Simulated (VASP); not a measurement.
Write the native input for VASP 6.6.1 that does the following.

| Quantity | Value |
| --- | --- |
| Task | single point |
| Functional | PBE |
| Potentials or basis | VASP PAW PBE potentials, release 64 (Al) |
| Cutoff | 520 eV |
| k mesh | 2 × 2 × 2 |
| Occupations | gaussian, width 0.05 eV |
| Spin | no spin polarisation |
| Dipole correction | no |
| Further INCAR settings | LREAL = Auto; ALGO = Normal; EDIFF = 1e-06; NBANDS = 72 |

The structure of Al (a cell with a defect) lies in POSCAR:

```
Al
1.0
    8.1000000000      0.0000000000      0.0000000000
    0.0000000000      8.1000000000      0.0000000000
    0.0000000000      0.0000000000      8.1000000000
Al
33
Direct
    0.4971978784     -0.0025574027     -0.0025588844
    0.7500321500      0.2503078896      0.0027718386
    0.7500321608      0.0027728793      0.2503089776
    0.0028533562     -0.0026454984     -0.0026469905
    0.2499737179      0.2501575765      0.0153191970
    0.4970568829      0.5031502177     -0.0026981896
    0.7499366564      0.7502142711      0.0153201142
    0.2499737132      0.0153182856      0.2501536963
    0.5025139912      0.2503073771      0.2503084500
    0.7500325105      0.4977337528      0.2503080668
    0.4970522560     -0.0027013352      0.5031531073
    0.7500325271      0.2503069602      0.4977333529
    0.7499366552      0.0153195208      0.7502121882
    0.0029957020      0.5032394206     -0.0027879473
    0.2500691876      0.7503597213      0.0588810048
   -0.0025168546      0.2503076900      0.2503087965
    0.2499734445      0.4852502882      0.2501512765
    0.5150508476      0.7502150625      0.2501522821
    0.0030004209     -0.0027911824      0.5032424020
    0.2499734512      0.2501551359      0.4852502082
    0.4969154690      0.5032928444      0.5032911017
    0.7499369062      0.7502155318      0.4852485835
    0.2500691941      0.0588930723      0.7503626358
    0.5150511607      0.2501561560      0.7502129817
    0.7499368970      0.4852483411      0.7502134645
   -0.0150102994      0.7502146211      0.2501523074
    0.0031384936      0.5033836883      0.5033819328
    0.2500691685      0.7503611789      0.4409542884
   -0.0150106258      0.2501561660      0.7502125495
    0.2500691442      0.4409654430      0.7503640780
    0.5587620827      0.7503597074      0.7503626074
   -0.0591854449      0.7503599269      0.7503628548
    0.2497088993      0.7497916924      0.7497759672
```

The input as run:

INCAR

```
SYSTEM = Al
  ALGO = Normal
  EDIFF = 1E-6
  ENCUT = 520
  GGA = PE
  ISIF = 2
  ISMEAR = 0
  LASPH = .True.
  LCHARG = .False.
  LREAL = Auto
  LWAVE = .False.
  NBANDS = 72
  NELM = 100
  PREC = Accurate
  SIGMA = 0.05
```

KPOINTS

```
k-points
0
Gamma
  2 2 2
  0 0 0
```

Potentials or basis: VASP PAW PBE potentials, release 64 (Al).

Command:

```bash
$ cat potpaw_PBE.64/Al/POTCAR > POTCAR
$ mpirun -np 1 vasp_std > vasp.out
```

Results of the run:

- Pressure: 4.7 GPa
- Largest force: 0.013 eV/Å
- Band gap on the k mesh: zero (an odd number of electrons rules out a gap without spin polarisation)

Caveat: the k points lie up to 0.39 Å⁻¹ apart, too coarse for converged energies and pressures of a metal.

Wall time 11 min on 1 thread of AMD EPYC 7571 (shared host), peak memory 0.52 GiB.
